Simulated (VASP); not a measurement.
# Ir (Fm-3m) in VASP: a series of runs

The runs below take Ir through single point, with PBEsol+D4.

Everything below comes from runs of VASP 6.6.1. Logs are shortened: lines on timing, memory, paths and dates and some standing lists are left out, and cuts for length are marked.

### Step 1. The cell of the first run

The structure is cubic, space group Fm-3m (No. 225). Conventional cell: a = 3.812 Å, b = 3.812 Å, c = 3.812 Å, α = 90.00°, β = 90.00°, γ = 90.00°. Ir (site symmetry m-3m) has 12 Ir at 2.70 Å within 3.6 Å.

### Step 2. Single point, PBEsol+D4

INCAR

```
PREC     = Accurate       # precision mode
ENCUT    = 500            # plane-wave cutoff, eV
EDIFF    = 1E-6           # SCF threshold, eV
ISMEAR   = 0              # smearing method
SIGMA    = 0.1            # smearing width, eV
LREAL    = False          # projectors in reciprocal space
LASPH    = True           # aspherical terms in the spheres
NELM     = 120            # most SCF steps
ALGO     = Normal         # electronic algorithm
ISIF     = 2              # what is computed and relaxed
LWAVE    = False          # write WAVECAR
LCHARG   = False          # write CHGCAR
GGA      = PS             # functional
IVDW     = 13             # dispersion correction
NBANDS   = 10             # bands
GGA_COMPAT= False
```

KPOINTS

```
Automatic mesh
0
Gamma
  18 18 18
```

POSCAR

```
Ir
1.0
    0.0000000000      1.9061644622      1.9061644622
    1.9061644622      0.0000000000      1.9061644622
    1.9061644622      1.9061644622      0.0000000000
Ir
1
Direct
    0.0000000000      0.0000000000      0.0000000000
```

Potentials or basis: VASP PAW PBE potentials, release 64 (Ir).

Command:

```console
$ cat potpaw_PBE.64/Ir/POTCAR > POTCAR
$ mpirun -np 1 vasp_std > vasp.out
```

OUTCAR:

```text
PREC = Accurate
   ENCUT = 500
   EDIFF = 1E-6
   ISMEAR = 0
   LREAL = False
   LASPH = True
   NELM = 120
   ISIF = 2
   GGA = PS
   IVDW = 13

 ion  position               nearest neighbor table
   1  0.000  0.000  0.000-

  LATTYP: Found a face centered cubic cell.
 ALAT       =     3.8123289244

  Lattice vectors:

 A1 = (   0.0000000000,   1.9061644622,   1.9061644622)
 A2 = (   1.9061644622,   0.0000000000,   1.9061644622)
 A3 = (   1.9061644622,   1.9061644622,   0.0000000000)

Analysis of symmetry for initial positions (statically):
=====================================================================
 Subroutine PRICEL returns:
 Original cell was already a primitive cell.

 Routine SETGRP: Setting up the symmetry group for a
 face centered cubic supercell.

 Subroutine GETGRP returns: Found 48 space group operations
 (whereof 48 operations were pure point group operations)
 out of a pool of 48 trial point group operations.

The static configuration has the point symmetry O_h .

Analysis of symmetry for dynamics (positions and initial velocities):
=====================================================================
 Subroutine PRICEL returns:
 Original cell was already a primitive cell.

 Routine SETGRP: Setting up the symmetry group for a
 face centered cubic supercell.

 Subroutine GETGRP returns: Found 48 space group operations
 (whereof 48 operations were pure point group operations)
 out of a pool of 48 trial point group operations.

The dynamic configuration has the point symmetry O_h .

 Subroutine INISYM returns: Found 48 space group operations
 (whereof 48 operations are pure point group operations),
 and found     1 'primitive' translations

----------------------------------------------------------------------------------------

                                     Primitive cell

  volume of cell :      13.8520

  direct lattice vectors                    reciprocal lattice vectors
     0.000000000  1.906164462  1.906164462    -0.262306852  0.262306852  0.262306852
     1.906164462  0.000000000  1.906164462     0.262306852 -0.262306852  0.262306852
     1.906164462  1.906164462  0.000000000     0.262306852  0.262306852 -0.262306852

  length of vectors
     2.695723635  2.695723635  2.695723635     0.454328795  0.454328795  0.454328795

  position of ions in fractional coordinates (direct lattice)
     0.000000000  0.000000000  0.000000000

  ion indices of the primitive-cell ions
   primitive index   ion index
                 1           1

----------------------------------------------------------------------------------------

 KPOINTS: Automatic mesh

Automatic generation of k-mesh.
 Grid dimensions read from file:
 generate k-points for:   18   18   18

 Generating k-lattice:

  Cartesian coordinates                     Fractional coordinates (reciprocal lattice)
    -0.014572603  0.014572603  0.014572603     0.055555556  0.000000000  0.000000000
     0.014572603 -0.014572603  0.014572603     0.000000000  0.055555556  0.000000000
     0.014572603  0.014572603 -0.014572603     0.000000000  0.000000000  0.055555556

  Length of vectors
     0.025240489  0.025240489  0.025240489

  Shift w.r.t. Gamma in fractional coordinates (k-lattice)
     0.000000000  0.000000000  0.000000000

 Subroutine IBZKPT returns following result:
 ===========================================

 Found    195 irreducible k-points:

 Following reciprocal coordinates:
            Coordinates               Weight
  0.000000  0.000000  0.000000      1.000000
  0.055556  0.000000  0.000000      8.000000
  0.111111  0.000000  0.000000      8.000000
  0.166667  0.000000  0.000000      8.000000
  0.222222  0.000000  0.000000      8.000000
  0.277778  0.000000  0.000000      8.000000
[... 16 lines left out ...]
 -0.277778  0.055556  0.000000     24.000000
 -0.222222  0.055556  0.000000     24.000000
 [... further k-points ...]
   k-points           NKPTS =    195   k-points in BZ     NKDIM =    195   number of bands    NBANDS=     10
   number of dos      NEDOS =    301   number of ions     NIONS =      1
   total plane-waves  NPLWV =   8000
   dimension x,y,z NGX =    20 NGY =   20 NGZ =   20
   dimension x,y,z NGXF=    40 NGYF=   40 NGZF=   40
   ions per type =               1
   NGX,Y,Z   is equivalent  to a cutoff of  12.33, 12.33, 12.33 a.u.
   NGXF,Y,Z  is equivalent  to a cutoff of  24.67, 24.67, 24.67 a.u.
 SYSTEM =  unknown system
   PREC   = accura    normal or accurate (medium, high low for compatibility)
   ISTART =      0    job   : 0-new  1-cont  2-samecut
   ICHARG =      2    charge: 1-file 2-atom 10-const
   ISPIN  =      1    spin polarized calculation?
   LNONCOLLINEAR =      F non collinear calculations
   LSORBIT =      F    spin-orbit coupling
   LASPH  =      T    aspherical Exc in radial PAW
   ENCUT  =  500.0 eV  36.75 Ry    6.06 a.u.   4.91  4.91  4.91*2*pi/ulx,y,z
   NELM   =    120;   NELMIN=  2; NELMDL= -5     # of ELM steps
   EDIFF  = 0.1E-05   stopping-criterion for ELM
   LREAL  =      F    real-space projection
   EDIFFG = 0.1E-04   stopping-criterion for IOM
   NSW    =      0    number of steps for IOM
   IBRION =     -1    ionic relax: 0-MD 1-quasi-New 2-CG
   NFREE  =      0    steps in history (QN), initial steepest desc. (CG)
   ISIF   =      2    stress and relaxation
   ISYM   =      2    0-nonsym 1-usesym 2-fastsym
   POTIM  = 0.5000    time-step for ionic-motion
   TEBEG  =    0.0;   TEEND  =   0.0 temperature during run
   PSTRESS=    0.0 pullay stress
   NELECT =       9.0000    total number of electrons
   NUPDOWN=      -1.0000    fix difference up-down
   EMIN   =  10.00;   EMAX   =-10.00  energy-range for DOS
   EFERMI =   0.00;   METHOD = LEGACY
   ISMEAR =     0;   SIGMA  =   0.10  broadening in eV -4-tet -1-fermi 0-gaus
   EFERMI_NEDOS =   21; number of points for ismear=-14 and -15
   IALGO  =     38    algorithm
   IMIX   =      4    mixing-type and parameters
     AMIX     =   0.40;   BMIX     =  1.00
     AMIX_MAG =   1.60;   BMIX_MAG =  1.00
  volume/ion in A,a.u.               =      13.85        93.48
  Fermi-wavevector in a.u.,A,eV,Ry     =   1.417921  2.679482 27.354504  2.010499
  Thomas-Fermi vector in A             =   2.539100
   LORBIT       =      0    0 simple, 1 ext, 2 COOP (PROOUT), +10 PAW based schemes
   GGA     = PS    functional components
   LHFCALC =     F    Hartree Fock is set to
   AEXX    =    0.0000 exact exchange contribution
   IVDW    =    13    specifies the selected vdW correction
   LEPSILON=     F    determine dielectric tensor
   LRPA    =     F    only Hartree local field effects (RPA)
 non-spin polarized calculation
 Gauss-broadening in eV      SIGMA  =   0.10
  energy-cutoff  :      500.00
  volume of cell :       13.85
 maximum number of plane-waves:       366
   NGX =  9   NGY =  9   NGZ =  9

 number of electron       9.0000001 magnetization

 Free energy of the ion-electron system (eV)
  ---------------------------------------------------
  ext. energy  EPLUGINS =         0.00000000
  ---------------------------------------------------
  free energy    TOTEN  =        -9.81846014 eV

  energy without entropy =       -9.81356849  energy(sigma->0) =       -9.81601431

 E-fermi :  10.6570     XC(G=0): -14.2256

 val. band max:       10.6487952219   @ k =   0.5000   0.2222   0.1111
 cond. band min:      10.6678068057   @ k =   0.3333   0.1111   0.0556
 fundamental gap:      0.0190115838
 Fermi energy:        10.6570241737

 k-point     1 :       0.0000    0.0000    0.0000
  band No.  band energies     occupation
      1      -0.8041      2.00000
      2       6.5861      2.00000
      3       6.5861      2.00000
      4       6.5861      2.00000
      5       9.3944      2.00000
      6       9.3944      2.00000
      7      24.8916      0.00000
      8      30.5925      0.00000
      9      30.5925      0.00000
     10      30.5925      0.00000

 k-point     2 :       0.0556    0.0000    0.0000
  band No.  band energies     occupation
      1      -0.6632      2.00000
      2       6.5089      2.00000
      3       6.6482      2.00000
      4       6.6482      2.00000
      5       9.3531      2.00000
      6       9.3531      2.00000
      7      25.1389      0.00000
      8      29.8343      0.00000
      9      30.8268      0.00000
     10      30.8268      0.00000

 k-point     3 :       0.1111    0.0000    0.0000
  band No.  band energies     occupation
      1      -0.2555      2.00000
      2       6.3111      2.00000
      3       6.8109      2.00000
      4       6.8109      2.00000
      5       9.2626      2.00000
      6       9.2626      2.00000
      7      25.8178      0.00000
      8      28.3642      0.00000
      9      31.5080      0.00000
     10      31.5080      0.00000

 k-point     4 :       0.1667    0.0000    0.0000
  band No.  band energies     occupation
      1       0.3683      2.00000
      2       6.0875      2.00000
      3       6.9940      2.00000
      4       6.9940      2.00000
      5       9.2260      2.00000
      6       9.2260      2.00000
      7      26.5119      0.00000
      8      27.0325      0.00000
      9      32.5729      0.00000
     10      32.5729      0.00000
[... 222 lines left out ...]
 k-point    22 :      -0.3333    0.0556    0.0000
  band No.  band energies     occupation
      1       2.3091      2.00000
      2       6.6846      2.00000
      3       6.8305      2.00000
      4       7.1096      2.00000
      5      10.2318      2.00000
      6      11.1696      0.00000
      7      21.4863      0.00000
      8      25.9850      0.00000
      9      31.5702      0.00000
     10      33.6614      0.00000

 k-point    23 :      -0.2778    0.0556    0.0000
  band No.  band energies     occupation
      1       2.0289      2.00000
      2       6.2513      2.00000
      3       6.9067      2.00000
      4       7.0188      2.00000
      5       9.5836      2.00000
      6      10.5373      1.90960
      7      23.2505      0.00000
      8      27.0476      0.00000
      9      32.6526      0.00000
     10      34.5794      0.00000

 k-point    24 :      -0.2222    0.0556    0.0000
  band No.  band energies     occupation
      1       1.4541      2.00000
      2       5.8942      2.00000
      3       7.0597      2.00000
      4       7.1552      2.00000
      5       9.0824      2.00000
      6       9.9779      2.00000
      7      24.8355      0.00000
      8      27.6898      0.00000
      9      32.8864      0.00000
     10      34.1140      0.00000

 [... further k-points ...]

------------------------ aborting loop because EDIFF is reached ----------------------------------------

  DFT-D4 for vdW energy calculation

  Edisp (eV):   -0.54892

  FORCE on cell =-STRESS in cart. coord.  units (eV):
  Direction    XX          YY          ZZ          XY          YZ          ZX
  --------------------------------------------------------------------------------------
  -------------------------------------------------------------------------------------
  Total       0.09792     0.09792     0.09792     0.00000     0.00000     0.00000
  in kB      11.32584    11.32584    11.32584     0.00000     0.00000     0.00000
  external pressure =       11.33 kB  Pullay stress =        0.00 kB

 VOLUME and BASIS-vectors are now :
 -----------------------------------------------------------------------------
  energy-cutoff  :      500.00
  volume of cell :       13.85
      direct lattice vectors                 reciprocal lattice vectors
     0.000000000  1.906164462  1.906164462    -0.262306852  0.262306852  0.262306852
     1.906164462  0.000000000  1.906164462     0.262306852 -0.262306852  0.262306852
     1.906164462  1.906164462  0.000000000     0.262306852  0.262306852 -0.262306852

 POSITION                                       TOTAL-FORCE (eV/Angst)
 -----------------------------------------------------------------------------------
      0.00000      0.00000      0.00000        -0.000000      0.000000     -0.000000
 -----------------------------------------------------------------------------------
    total drift:                                0.000000      0.000000      0.000000

  FREE ENERGIE OF THE ION-ELECTRON SYSTEM (eV)
  ---------------------------------------------------
  free  energy   TOTEN  =       -10.3673843269 eV

  energy  without entropy=      -10.3624926684  energy(sigma->0) =      -10.36493850
```

It took 35 s on 1 thread of Intel Xeon (Emerald Rapids), shared host; peak memory 0.15 GiB.

Results:

- Free energy: -10.3674 eV
- Pressure: 1.1 GPa
- Band gap on the k mesh: zero (an odd number of electrons rules out a gap without spin polarisation)
- Dispersion energy per atom: -0.549 eV

Levels at points of the mesh, in eV from the Fermi level:
| k point | band 1 | band 2 | band 3 | band 4 | band 5 | band 6 | band 7 | band 8 |
| --- | --- | --- | --- | --- | --- | --- | --- | --- |
| (0.00, 0.00, 0.00) | -11.46 | -4.07 | -4.07 | -4.07 | -1.26 | -1.26 | 14.23 | 19.94 |
| (0.50, 0.00, 0.00) | -8.41 | -4.18 | -4.18 | -0.91 | 0.90 | 0.90 | 7.41 | 13.77 |
| (0.50, 0.50, 0.00) | -8.23 | -7.64 | 0.88 | 1.50 | 1.50 | 1.60 | 10.72 | 11.72 |

Caveat: the PAW data sets were made with another functional, which shifts forces and pressure a little; spin-orbit coupling is left out, which moves the levels of the heavy elements.

(Part 1 of 2 ends here.)

The gap in the log of VASP goes by the Fermi energy; the results here count the filled bands.